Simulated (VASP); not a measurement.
## Zr3S2: single point with PBE

Crystal: Zr3S2.

```xyz
5
Lattice="2.8047 1.6193 3.7087 -2.8047 1.6193 3.7087 0.0000 -3.2386 3.7087" Properties=species:S:1:pos:R:3 pbc="T T T"
Zr   -1.8954    0.0000    5.5630
Zr    0.9477   -1.6414    5.5630
Zr    0.9477    1.6414    5.5630
S     0.0000    0.0000    3.7248
S     0.0000    0.0000    7.4013
```

This cell differs from its parent crystal: ratio of the length along z to the lengths across it x 1.1, volume and fractional coordinates fixed.

```yaml
Program: VASP 6.6.1
Task: single point
Functional: PBE
Potentials_or_basis: VASP PAW PBE potentials, release 64 (Zr_sv, S)
Cutoff: 520 eV
k_mesh: 12 × 12 × 12
Occupations: gaussian, width 0.15 eV
Spin: no spin polarisation
```

```yaml
Pressure: -0.1 GPa
Largest_force: 0.075 eV/Å
Band_gap_on_the_k_mesh: zero (bands 24 and 25 overlap by 0.40 eV)
```

Forces in eV/Å, atoms in the order of the input:
```
Zr  -0.075  0.000  0.000
Zr   0.038 -0.065  0.000
Zr   0.038  0.065  0.000
S    0.000  0.000 -0.055
S    0.000  0.000  0.055
```

Stress tensor (GPa, compression positive):
```
 3.27  0.00  0.00
 0.00  3.27  0.00
 0.00  0.00 -6.94
```

Levels at points of the mesh, in eV from the Fermi level:
| k point | band 22 | band 23 | band 24 | band 25 | band 26 | band 27 |
| --- | --- | --- | --- | --- | --- | --- |
| (0.00, 0.00, 0.00) | -1.62 | 0.06 | 0.06 | 0.75 | 0.75 | 1.56 |
| (0.50, 0.00, 0.00) | -1.18 | -0.78 | -0.62 | -0.17 | 0.94 | 1.64 |
| (0.50, 0.50, 0.00) | -0.99 | -0.95 | -0.37 | -0.29 | 1.03 | 1.85 |
| (0.50, 0.50, 0.50) | -0.75 | -0.13 | -0.13 | 0.56 | 0.56 | 1.17 |

Run time: 5.7 min on 1 thread of Intel(R) Xeon(R) 6975P-C (Granite Rapids), on a shared host, peak memory 0.58 GiB.

Caveat: the stress differs along the axes, from -7 to 3 GPa.
